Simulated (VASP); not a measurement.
Rb:

```
Rb
1.0
     0.00000    4.85500    4.85500
     4.85500    0.00000    4.85500
     4.85500    4.85500    0.00000
Rb
2
Direct
  0.00000 0.00000 0.00000
  0.25000 0.25000 0.25000
```

This isn't the form of Rb at room conditions, which is bcc.

| Item | Value |
| --- | --- |
| Program | VASP 6.6.1 |
| Task | relaxation of cell and atoms |
| Functional | r2SCAN |
| Potentials or basis | VASP PAW PBE potentials, release 64 (Rb_sv) |
| Cutoff | 600 eV |
| k mesh | 5 × 5 × 5 |
| Occupations | methfessel-paxton, width 0.1 eV |
| Spin | no spin polarisation |

At the start: pressure 0.1 GPa; volume 114.44 Å³/atom.

Task: How do energy, volume and symmetry change on relaxing?

Result: Over 6 steps the energy falls by 10.1 meV/atom and the volume is 141.81 Å³/atom (+23.9 %); space group Fd-3m (No. 227, to 0.1 Å) before and after.

Step by step:
```tsv
step	energy change (eV)	largest force (eV/Å)	pressure (GPa)	volume (Å³)
1	0.0000	0.0000	0.14	228.87
2	-0.0030	0.0000	0.13	232.29
3	-0.0100	0.0000	0.09	242.73
4	-0.0177	0.0000	0.04	264.54
5	-0.0169	0.0000	-0.04	312.02
6	-0.0202	0.0000	0.01	283.62
```

Final structure:
```
Rb
1.0
     0.00000    5.21479    5.21479
     5.21479    0.00000    5.21479
     5.21479    5.21479    0.00000
Rb
2
Direct
  0.00000 0.00000 0.00000
  0.25000 0.25000 0.25000
```

Caveat: the volume moved by over 15 % at a fixed basis, so the end points are rough; the PAW data sets were made with another functional, which shifts forces and pressure a little.

Run time: the r2SCAN cell relaxation behind this (2 atoms in its input) took 29 min of wall time on one MPI rank of Intel Xeon Platinum 8488C (Sapphire Rapids). Command: `mpirun -np 1 vasp_std > vasp.out`. The host was shared with other jobs.
